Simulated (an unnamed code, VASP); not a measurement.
# Two plane-wave programs on Si

```
Si
1.0
     4.09529    0.00000    0.00000
    -2.04765    3.54663    0.00000
     0.00000    0.00000    5.41930
Si
4
Direct
  0.33333 0.66667 0.04872
  0.66667 0.33333 0.54872
  0.33333 0.66667 0.45128
  0.66667 0.33333 0.95128
```

Alike in both runs: task single point; functional LDA; k mesh 12 × 12 × 6; occupations gaussian, width 0.03 eV; no spin polarisation.

```csv
,VASP,unnamed code
version,VASP 6.6.1,unnamed code
potentials or method,"VASP PAW LDA potentials, release 64 (Si), cutoff 520 eV","scalar-relativistic, plane waves, PAW"
valence electrons in the cell,16,16
```

```tsv
	VASP	unnamed code	unnamed code less VASP
gap on the k mesh at the Fermi level (eV)	none	none	-
pressure (GPa)	2.3	2.2	-0.04
traceless stress, the component that is largest in VASP (GPa)	27.30	27.29	-0.007
rms of the force components (eV/Å)	0.709	0.701	-0.0081
```

LDA's correlation is that of Perdew and Zunger in VASP and of Perdew and Wang (1992) in the unnamed code. Atom by atom the forces differ by 0.008 eV/Å (rms over components). A gap of «none» marks a metal or a gap that the smearing closes.

Cost of the runs:

- unnamed code: 3.9 s of wall time on 2 threads of an Arm Neoverse N1, started by `dft run input.yaml --threads 2 --pin off --max-ram 4096MiB --backend cpu --events-out ev --progress --plain --runs-dir out`.

Each time is that of a single run on a shared host, so it is rough. A time includes anything else that the run computed. The unnamed code was a development build.
